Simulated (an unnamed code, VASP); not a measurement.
## AgCl: VASP beside the unnamed code

INCAR

```
  PREC = Accurate
  ENCUT = 520
  EDIFF = 1E-6
  ISMEAR = 0
  SIGMA = 0.02
  LREAL = False
  LASPH = True
  NELM = 60
  ALGO = Normal
  ISIF = 2
  LWAVE = False
  LCHARG = True
  LELF = True
  LVHAR = True
  NBANDS = 16
```

Contents of KPOINTS:

```
regular mesh
0
Gamma
  8 8 8
```

File POSCAR:

```
AgCl
1.0
    0.0000000000      3.0296700899      3.0296700899
    3.0296700899      0.0000000000      3.0296700899
    3.0296700899      3.0296700899      0.0000000000
Ag Cl
1 1
Direct
    0.0000000000      0.0000000000      0.0000000000
    0.2500000000      0.2500000000      0.2500000000
```

Input for the unnamed code:

```yaml
crystal:
  lattice:
    - [0.0, 3.0296700899, 3.0296700899]
    - [3.0296700899, 0.0, 3.0296700899]
    - [3.0296700899, 3.0296700899, 0.0]
  atoms:
    - { symbol: Ag, position: [0.0, 0.0, 0.0] }
    - { symbol: Cl, position: [0.25, 0.25, 0.25] }
basis:
  ecutwfc: 420
kpoints:
  mp_grid: { grid: [8, 8, 8] }
  band_path:
    path:
      - [[0.0, 0.0, 0.0], [-0.5, -0.5, 0.0], [-0.375, -0.375, 0.25]]
      - [[-0.375, 0.0, 0.375], [0.0, 0.0, 0.0], [0.0, 0.0, 0.5], [-0.5, -0.25, 0.25], [-0.5, -0.5, 0.0]]
    npoints: 14
hamiltonian:
  xc: lda
scf:
  occupations: { method: gaussian, width: 0.02 }
  n_extra_bands: 6
output:
  forces: true
  stress: true
  eigenvalues: true
  populations: true
  dos: { projected: true, de: 0.02, nscf_kmesh: { grid: [12, 12, 12] } }
  bader: true
```

Alike in both runs: task single point; functional LDA; k mesh 8 × 8 × 8; occupations gaussian, width 0.02 eV; no spin polarisation.

```csv
,VASP,unnamed code
version,VASP 6.6.1,unnamed code
potentials or method,"VASP PAW LDA potentials, release 64 (Ag, Cl)","scalar-relativistic, plane waves, PAW"
plane-wave cutoff (eV),520,420
valence electrons in the cell,18,26
```

The unnamed code gave:

```
gap on the k mesh at the Fermi level (eV) : 0.99
least direct gap on the mesh (eV)         : 0.99
pressure (GPa)                            : -4.9
```

Q: What did VASP give for the same quantities?

A: gap on the k mesh at the Fermi level (eV): 1.01; least direct gap on the mesh (eV): 1.01; pressure (GPa): -4.9.

LDA's correlation is that of Perdew and Zunger in VASP and of Perdew and Wang (1992) in the unnamed code. VASP's potentials hold 18 valence electrons a cell and the unnamed code's 26, so a difference there can come from the potentials and not from the codes.

Time and hardware:

|  | VASP | unnamed code |
| --- | --- | --- |
| wall time | not given | 19 s |
| run on | 1 core | 1 thread |
| processor | Intel Xeon Platinum 8488C (Sapphire Rapids) | Arm Neoverse V2 |
| launch command | `mpirun -np 1 vasp_std > vasp.out` | `dft run input.yaml --threads 1 --pin off --max-ram 2048MiB --backend cpu --events-out ev --progress --plain --runs-dir out` |

Each time is that of a single run on a host shared with other jobs, which can slow it. A time includes anything else that the run computed. The unnamed code was a development build.
